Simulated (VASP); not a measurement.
# HC16 (a cell with a defect) in VASP: further runs

Runs on HC16 (a cell with a defect). Level: LDA. Tasks: single point.

All numbers are computed with VASP 6.6.1; they aren't measurements. Logs are shortened: lines on timing, memory, paths and dates and some standing lists are left out, and cuts for length are marked.

**1. The cell of the first run**

The cell holds a defect, 17 atoms: a = 5.049 Å, b = 5.049 Å, c = 5.049 Å, α = 60.00°, β = 60.00°, γ = 60.00°.

**2. Single point, LDA**

The input, INCAR:

```
  ALGO = Normal
  EDIFF = 1E-6
  ENCUT = 520
  GGA = CA
  ISIF = 2
  ISMEAR = -1
  LASPH = T
  LCHARG = F
  LREAL = Auto
  LWAVE = F
  NBANDS = 46
  NELECT = 64.0
  NELM = 100
  PREC = Accurate
  SIGMA = 0.02
```

The input, KPOINTS:

```
k-points
0
Gamma
  3 3 3
```

The input, POSCAR:

```
HC16
1.0
    0.0000000000      3.5700000000      3.5700000000
    3.5700000000      0.0000000000      3.5700000000
    3.5700000000      3.5700000000      0.0000000000
C H
16 1
Direct
    0.0054840336     -0.0072638655      0.0089299720
    0.1331593838      0.1127319328      0.1360165266
    0.0042612045     -0.0094091036      0.5102973389
    0.1296759104      0.1120781513      0.6374201681
    0.0059938375      0.4867439776      0.0115515406
    0.1324197479      0.6284791317      0.1069561625
   -0.0051994398      0.4821798319      0.5352240896
    0.1294411765      0.6165067227      0.6408218487
    0.5069717087     -0.0088890756      0.0069896359
    0.6321544818      0.1159413165      0.1302628852
    0.5062142857     -0.0057971989      0.5059448179
    0.6311011204      0.1162128852      0.6331406162
    0.5195540616      0.4910005602     -0.0058733894
    0.6332701681      0.6177239496      0.1308004202
    0.5070373950      0.4901631653      0.5074351541
    0.6301208683      0.6213990196      0.6255903361
    0.2501543417      0.4950266106      0.3102644258
```

Potentials or basis: VASP PAW LDA potentials, release 64 (C, H).

The run is started by

```sh
$ cat potpaw_LDA.64/C/POTCAR potpaw_LDA.64/H/POTCAR > POTCAR
$ mpirun -np 1 vasp_std > vasp.out
```

OUTCAR:

```text
EDIFF = 1E-6
   ENCUT = 520
   GGA = CA
   ISIF = 2
   ISMEAR = -1
   LASPH = T
   LREAL = Auto
   NELECT = 64.0
   NELM = 100
   PREC = Accurate

 ion  position               nearest neighbor table
   1  0.005  0.993  0.009-   6 1.51   4 1.53  10 1.54   2 1.55
   2  0.133  0.113  0.136-   9 1.54   5 1.54   3 1.54   1 1.55
   3  0.004  0.991  0.510-  12 1.54   4 1.54   8 1.54   2 1.54
   4  0.130  0.112  0.637-   7 1.53   1 1.53   3 1.54  11 1.55
   5  0.006  0.487  0.012-   6 1.50   8 1.53  14 1.54   2 1.54
   6  0.132  0.628  0.107-  17 1.17   5 1.50   1 1.51  13 1.60   7 1.77
   7  0.995  0.482  0.535-  17 1.23  16 1.51   4 1.53   8 1.55   6 1.77
   8  0.129  0.617  0.641-   5 1.53   3 1.54   7 1.55  15 1.56
   9  0.507  0.991  0.007-  10 1.54  14 1.54   2 1.54  12 1.54
  10  0.632  0.116  0.130-   9 1.54   1 1.54  13 1.55  11 1.55
  11  0.506  0.994  0.506-  16 1.54  12 1.54  10 1.55   4 1.55
  12  0.631  0.116  0.633-   3 1.54   9 1.54  15 1.54  11 1.54
  13  0.520  0.491  0.994-  16 1.52  10 1.55  14 1.56   6 1.60
  14  0.633  0.618  0.131-   5 1.54   9 1.54  15 1.55  13 1.56
  15  0.507  0.490  0.507-  16 1.54  12 1.54  14 1.55   8 1.56
  16  0.630  0.621  0.626-   7 1.51  13 1.52  15 1.54  11 1.54
  17  0.250  0.495  0.310-   6 1.17   7 1.23

  LATTYP: Found a face centered cubic cell.
 ALAT       =     7.1400000000

  Lattice vectors:

 A1 = (   0.0000000000,   3.5700000000,   3.5700000000)
 A2 = (   3.5700000000,   0.0000000000,   3.5700000000)
 A3 = (   3.5700000000,   3.5700000000,   0.0000000000)

Analysis of symmetry for initial positions (statically):
=====================================================================
 Subroutine PRICEL returns:
 Original cell was already a primitive cell.

 Routine SETGRP: Setting up the symmetry group for a
 face centered cubic supercell.

 Subroutine GETGRP returns: Found  1 space group operations
 (whereof  1 operations were pure point group operations)
 out of a pool of 48 trial point group operations.

The static configuration has the point symmetry C_1 .

Analysis of symmetry for dynamics (positions and initial velocities):
=====================================================================
 Subroutine PRICEL returns:
 Original cell was already a primitive cell.

 Routine SETGRP: Setting up the symmetry group for a
 face centered cubic supercell.

 Subroutine GETGRP returns: Found  1 space group operations
 (whereof  1 operations were pure point group operations)
 out of a pool of 48 trial point group operations.

The dynamic configuration has the point symmetry C_1 .

 Subroutine INISYM returns: Found  1 space group operations
 (whereof  1 operations are pure point group operations),
 and found     1 'primitive' translations

----------------------------------------------------------------------------------------

                                     Primitive cell

  volume of cell :      90.9986

  direct lattice vectors                    reciprocal lattice vectors
     0.000000000  3.570000000  3.570000000    -0.140056022  0.140056022  0.140056022
     3.570000000  0.000000000  3.570000000     0.140056022 -0.140056022  0.140056022
     3.570000000  3.570000000  0.000000000     0.140056022  0.140056022 -0.140056022

  length of vectors
     5.048742418  5.048742418  5.048742418     0.242584147  0.242584147  0.242584147

  position of ions in fractional coordinates (direct lattice)
     0.005484034  0.992736134  0.008929972
     0.133159384  0.112731933  0.136016527
     0.004261204  0.990590896  0.510297339
     0.129675910  0.112078151  0.637420168
     0.005993838  0.486743978  0.011551541
     0.132419748  0.628479132  0.106956162
[... 9 lines left out ...]
     0.630120868  0.621399020  0.625590336
     0.250154342  0.495026611  0.310264426

  ion indices of the primitive-cell ions
   primitive index   ion index
                 1           1
                 2           2
                 3           3
                 4           4
                 5           5
                 6           6
[... 9 lines left out ...]
                16          16
                17          17

----------------------------------------------------------------------------------------

 KPOINTS: k-points

Automatic generation of k-mesh.
 Grid dimensions read from file:
 generate k-points for:    3    3    3

 Generating k-lattice:

  Cartesian coordinates                     Fractional coordinates (reciprocal lattice)
    -0.046685341  0.046685341  0.046685341     0.333333333  0.000000000  0.000000000
     0.046685341 -0.046685341  0.046685341     0.000000000  0.333333333  0.000000000
     0.046685341  0.046685341 -0.046685341     0.000000000  0.000000000  0.333333333

  Length of vectors
     0.080861382  0.080861382  0.080861382

  Shift w.r.t. Gamma in fractional coordinates (k-lattice)
     0.000000000  0.000000000  0.000000000

 Subroutine IBZKPT returns following result:
 ===========================================

 Found     14 irreducible k-points:

 Following reciprocal coordinates:
            Coordinates               Weight
  0.000000  0.000000  0.000000      1.000000
  0.333333  0.000000  0.000000      2.000000
  0.000000  0.333333  0.000000      2.000000
  0.000000  0.000000  0.333333      2.000000
  0.333333  0.333333  0.333333      2.000000
  0.333333  0.333333  0.000000      2.000000
  0.000000  0.333333  0.333333      2.000000
  0.333333  0.000000  0.333333      2.000000
 -0.333333  0.333333  0.000000      2.000000
  0.000000 -0.333333  0.333333      2.000000
  0.333333  0.000000 -0.333333      2.000000
  0.333333  0.333333 -0.333333      2.000000
 -0.333333  0.333333 -0.333333      2.000000
  0.333333 -0.333333 -0.333333      2.000000
   k-points           NKPTS =     14   k-points in BZ     NKDIM =     14   number of bands    NBANDS=     46
   number of dos      NEDOS =    301   number of ions     NIONS =     17
   total plane-waves  NPLWV =  64000
   dimension x,y,z NGX =    40 NGY =   40 NGZ =   40
   dimension x,y,z NGXF=    80 NGYF=   80 NGZF=   80
   ions per type =              16   1
   NGX,Y,Z   is equivalent  to a cutoff of  13.17, 13.17, 13.17 a.u.
   NGXF,Y,Z  is equivalent  to a cutoff of  26.34, 26.34, 26.34 a.u.
 SYSTEM =  unknown system
   PREC   = accura    normal or accurate (medium, high low for compatibility)
   ISTART =      0    job   : 0-new  1-cont  2-samecut
   ICHARG =      2    charge: 1-file 2-atom 10-const
   ISPIN  =      1    spin polarized calculation?
   LNONCOLLINEAR =      F non collinear calculations
   LSORBIT =      F    spin-orbit coupling
   LASPH  =      T    aspherical Exc in radial PAW
   ENCUT  =  520.0 eV  38.22 Ry    6.18 a.u.   9.39  9.39  9.39*2*pi/ulx,y,z
   NELM   =    100;   NELMIN=  2; NELMDL= -5     # of ELM steps
   EDIFF  = 0.1E-05   stopping-criterion for ELM
   LREAL  =      T    real-space projection
   EDIFFG = 0.1E-04   stopping-criterion for IOM
   NSW    =      0    number of steps for IOM
   IBRION =     -1    ionic relax: 0-MD 1-quasi-New 2-CG
   NFREE  =      0    steps in history (QN), initial steepest desc. (CG)
   ISIF   =      2    stress and relaxation
   ISYM   =      2    0-nonsym 1-usesym 2-fastsym
   POTIM  = 0.5000    time-step for ionic-motion
   TEBEG  =    0.0;   TEEND  =   0.0 temperature during run
   PSTRESS=    0.0 pullay stress
   NELECT =      64.0000    total number of electrons
   NUPDOWN=      -1.0000    fix difference up-down
   EMIN   =  10.00;   EMAX   =-10.00  energy-range for DOS
   EFERMI =   0.00;   METHOD = LEGACY
   ISMEAR =    -1;   SIGMA  =   0.02  broadening in eV -4-tet -1-fermi 0-gaus
   EFERMI_NEDOS =   21; number of points for ismear=-14 and -15
   IALGO  =     38    algorithm
   IMIX   =      4    mixing-type and parameters
     AMIX     =   0.40;   BMIX     =  1.00
     AMIX_MAG =   1.60;   BMIX_MAG =  1.00
  volume/ion in A,a.u.               =       5.35        36.12
  Fermi-wavevector in a.u.,A,eV,Ry     =   1.455872  2.751200 28.838420  2.119564
  Thomas-Fermi vector in A             =   2.572856
   LORBIT       =      0    0 simple, 1 ext, 2 COOP (PROOUT), +10 PAW based schemes
   GGA     = CA    functional components
   LHFCALC =     F    Hartree Fock is set to
   AEXX    =    0.0000 exact exchange contribution
   IVDW    =     0    specifies the selected vdW correction
   LEPSILON=     F    determine dielectric tensor
   LRPA    =     F    only Hartree local field effects (RPA)
 non-spin polarized calculation
  energy-cutoff  :      520.00
  volume of cell :       91.00
 maximum number of plane-waves:      2453
 NGX is ok and might be reduce to    40

 number of electron      64.0000001 magnetization

 Free energy of the ion-electron system (eV)
  ---------------------------------------------------
  ext. energy  EPLUGINS =         0.00000000
  ---------------------------------------------------
  free energy    TOTEN  =      -172.05646839 eV

  energy without entropy =     -172.05646839  energy(sigma->0) =     -172.05646839

 E-fermi :  10.4262     XC(G=0): -13.4940

 val. band max:        9.9127105232   @ k =   0.0000   0.0000   0.0000
 cond. band min:      12.6935167360   @ k =   0.0000   0.0000   0.0000
 fundamental gap:      2.7808062128
 Fermi energy:        10.4262062260

 k-point     1 :       0.0000    0.0000    0.0000
  band No.  band energies     occupation
      1     -11.8383      2.00000
      2      -6.7702      2.00000
      3      -5.7817      2.00000
      4      -5.7188      2.00000
      5      -5.6513      2.00000
      6      -4.7013      2.00000
[... 36 lines left out ...]
     43      17.6748      0.00000
     44      17.8831      0.00000

 k-point     2 :       0.3333    0.0000    0.0000
  band No.  band energies     occupation
      1     -11.1199      2.00000
      2      -8.8006      2.00000
      3      -6.5625      2.00000
      4      -5.9796      2.00000
      5      -5.7159      2.00000
      6      -5.0252      2.00000
[... 36 lines left out ...]
     43      17.5770      0.00000
     44      18.0184      0.00000

 k-point     3 :       0.0000    0.3333    0.0000
  band No.  band energies     occupation
      1     -11.1444      2.00000
      2      -8.7413      2.00000
      3      -6.4569      2.00000
      4      -5.9337      2.00000
      5      -5.7727      2.00000
      6      -5.1350      2.00000
[... 36 lines left out ...]
     43      17.8170      0.00000
     44      17.8781      0.00000

 k-point     4 :       0.0000    0.0000    0.3333
  band No.  band energies     occupation
      1     -11.0973      2.00000
      2      -8.8530      2.00000
      3      -6.6982      2.00000
      4      -5.8324      2.00000
      5      -5.7171      2.00000
      6      -5.0032      2.00000
[... 412 lines left out ...]
     43      19.1682      0.00000
     44      19.3757      0.00000

 k-point    13 :      -0.3333    0.3333   -0.3333
  band No.  band energies     occupation
      1     -10.2245      2.00000
      2      -8.8954      2.00000
      3      -8.6959      2.00000
      4      -6.9375      2.00000
      5      -6.5769      2.00000
      6      -4.3148      2.00000
[... 36 lines left out ...]
     43      19.0923      0.00000
     44      19.3511      0.00000

 k-point    14 :       0.3333   -0.3333   -0.3333
  band No.  band energies     occupation
      1     -10.1704      2.00000
      2      -8.9693      2.00000
      3      -8.7487      2.00000
      4      -6.8334      2.00000
      5      -6.6130      2.00000
      6      -4.3779      2.00000
[... 36 lines left out ...]
     43      19.0982      0.00000
     44      19.3861      0.00000
 [bands above 44 left out]

------------------------ aborting loop because EDIFF is reached ----------------------------------------

  FORCE on cell =-STRESS in cart. coord.  units (eV):
  Direction    XX          YY          ZZ          XY          YZ          ZX
  --------------------------------------------------------------------------------------
  -------------------------------------------------------------------------------------
  Total      -14.0800920    -14.5397645    -14.1329292      1.8813640     -1.6510139     -2.5114358
  in kB     -247.9027999   -255.9960766   -248.8330831     33.1244570    -29.0687701    -44.2178905
  external PRESSURE =    -250.9106532 kB  Pullay stress =       0.0000000 kB

 VOLUME and BASIS-vectors are now :
 -----------------------------------------------------------------------------
  energy-cutoff  :      520.00
  volume of cell :       91.00
      direct lattice vectors                 reciprocal lattice vectors
     0.000000000  3.570000000  3.570000000    -0.140056022  0.140056022  0.140056022
     3.570000000  0.000000000  3.570000000     0.140056022 -0.140056022  0.140056022
     3.570000000  3.570000000  0.000000000     0.140056022  0.140056022 -0.140056022

 POSITION                                       TOTAL-FORCE (eV/Angst)
 -----------------------------------------------------------------------------------
      3.57595      0.05146      3.56365         0.008966      0.002200     -0.003978
      0.88803      0.96096      0.87783        -0.006371     -0.002071     -0.003259
      5.35817      1.83697      3.55162        -0.003729     -0.001232     -0.001172
      2.67571      2.73853      0.86306        -0.013154     -0.001283     -0.001898
      1.77891      0.06264      1.75907        -0.003995      0.002027     -0.011808
      2.62550      0.85457      2.71641        -0.007746     -0.020273      0.001634
[... 9 lines left out ...]
      4.45175      4.48289      4.46793        -0.003898     -0.016273      0.005817
      2.87489      2.00069      2.66030         0.059665      0.061632      0.032154
 -----------------------------------------------------------------------------------
    total drift:                                0.007616     -0.021924     -0.017134

  FREE ENERGIE OF THE ION-ELECTRON SYSTEM (eV)
  ---------------------------------------------------
  free  energy   TOTEN  =      -172.0564683930 eV

  energy  without entropy=     -172.0564683930  energy(sigma->0) =     -172.05646839
```

It took 50 s on 1 thread of AMD EPYC 9R45 (Zen 5), shared host; peak memory 0.17 GiB.

Results:

| Property | Result |
| --- | --- |
| Free energy | -172.0565 eV |
| Largest force | 0.092 eV/Å |

Forces on the atoms (eV/Å):
```
C    0.009  0.002 -0.004
C   -0.006 -0.002 -0.003
C   -0.004 -0.001 -0.001
C   -0.013 -0.001 -0.002
C   -0.004  0.002 -0.012
C   -0.008 -0.020  0.002
C   -0.002 -0.018 -0.016
C    0.000  0.004  0.009
C   -0.007  0.000 -0.003
C   -0.004  0.000 -0.002
C   -0.003 -0.005  0.001
C   -0.003  0.001 -0.007
C    0.004 -0.005  0.002
C   -0.009  0.000 -0.001
C   -0.004 -0.002  0.000
C   -0.004 -0.016  0.006
H    0.060  0.062  0.032
```

Levels at points of the mesh, in eV from the Fermi level:
| k point | band 30 | band 31 | band 32 | band 33 | band 34 | band 35 |
| --- | --- | --- | --- | --- | --- | --- |
| (0.00, 0.00, 0.00) | -0.79 | -0.71 | -0.51 | 2.27 | 2.54 | 3.66 |

Caveat: the k points lie up to 0.51 Å⁻¹ apart; the cell carries a net charge on a neutralising background, which shifts energy and pressure; the cell is charged against a uniform background, so pressure and absolute levels hang on convention.

(Part 1 of 3 ends here.)
